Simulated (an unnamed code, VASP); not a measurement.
**One calculation of Ni, two programs**

Contents of INCAR:

```
ALGO = Normal
EDIFF = 1E-6
ENCUT = 520
GGA = RE
ISIF = 2
ISMEAR = -1
ISPIN = 2
LASPH = True
LCHARG = False
LMAXMIX = 4
LORBIT = 11
LREAL = False
LWAVE = False
MAGMOM = 0.668 0.71 0.71
NBANDS = 26
NELM = 150
PREC = Accurate
SIGMA = 0.05
```

File KPOINTS:

```
k-points
0
Gamma
  10 10 14
```

File POSCAR:

```
Ni
1.0
    4.1734483092      0.0000000000      0.0000000000
   -2.0867241546      3.6143122572      0.0000000000
    0.0000000000      0.0000000000      2.5301551323
Ni
3
Direct
    0.0000000000      0.0000000000      0.0000000000
    0.3333333333      0.6666666667      0.5000000000
    0.6666666667      0.3333333333      0.5000000000
```

Input for the unnamed code:

```yaml
crystal:
  lattice:
    - [4.1734483092, 0.0, 0.0]
    - [-2.0867241546, 3.6143122572, 0.0]
    - [0.0, 0.0, 2.5301551323]
  atoms:
    - { symbol: Ni, position: [0.0, 0.0, 0.0], spin: 0.668 }
    - { symbol: Ni, position: [0.3333333333, 0.6666666667, 0.5], spin: 0.71 }
    - { symbol: Ni, position: [0.6666666667, 0.3333333333, 0.5], spin: 0.71 }
hamiltonian:
  xc: revpbe
  pseudopotentials:
    kind: paw
    paw:
      Ni: "pseudopotentials/Ni.paw"
basis:
  ecutwfc: 420
  fft_grid_basis: typed
kpoints:
  mp_grid: { grid: [10, 10, 14], shift: [0, 0, 0] }
magnetization:
  spin_polarized: true
scf:
  occupations: { method: fermi_dirac, width: 0.05 }
  lower_state_search: "off"
output:
  stress: true
  write_density: true
  write_potential: true
  elf: true
  volumetric_format: npy
```

Alike in both runs: task single point; functional revPBE; k mesh 10 × 10 × 14; occupations fermi-dirac, width 0.05 eV; collinear spin.

|  | VASP | unnamed code |
| --- | --- | --- |
| version | VASP 6.6.1 | unnamed code |
| potentials or method | VASP PAW PBE potentials, release 64 (Ni) | plane waves (420 eV) with PAW, scalar-relativistic |
| plane-wave cutoff (eV) | 520 | 420 |
| valence electrons in the cell | 30 | 54 |

The unnamed code gave:

| Property | Result |
| --- | --- |
| pressure (GPa) | -15.0 |
| traceless stress, the component that is largest in VASP (GPa) | 0.67 |
| net moment per atom (μB) | 0.69 |
| size of the moment on the site where the two differ most (μB) | 0.72 |

**Question.** What did VASP give for the same quantities?

**Answer.** Pressure (GPa): -14.7; traceless stress, the component that is largest in VASP (GPa): 0.54; net moment per atom (μB): 0.67; size of the moment on the site where the two differ most (μB): 0.67.

VASP's potentials were made for PBE, not for revPBE. Site moments also hang on the region over which each program counts them. VASP's potentials hold 30 valence electrons a cell and the unnamed code's 54, so a difference there can come from the potentials and not from the codes.

How long it took:

|  | unnamed code | VASP |
| --- | --- | --- |
| wall time | 20 s | not given |
| run on | 2 threads | 1 core |
| processor | Arm Neoverse V2 | Intel Xeon 8259CL |
| launch command | not recorded | `mpirun -np 1 vasp_std > vasp.out` |

Each run was timed once on a shared host, so it is rough. A time includes anything else that the run computed. The unnamed code was a development build. These times show the scale of the cost.
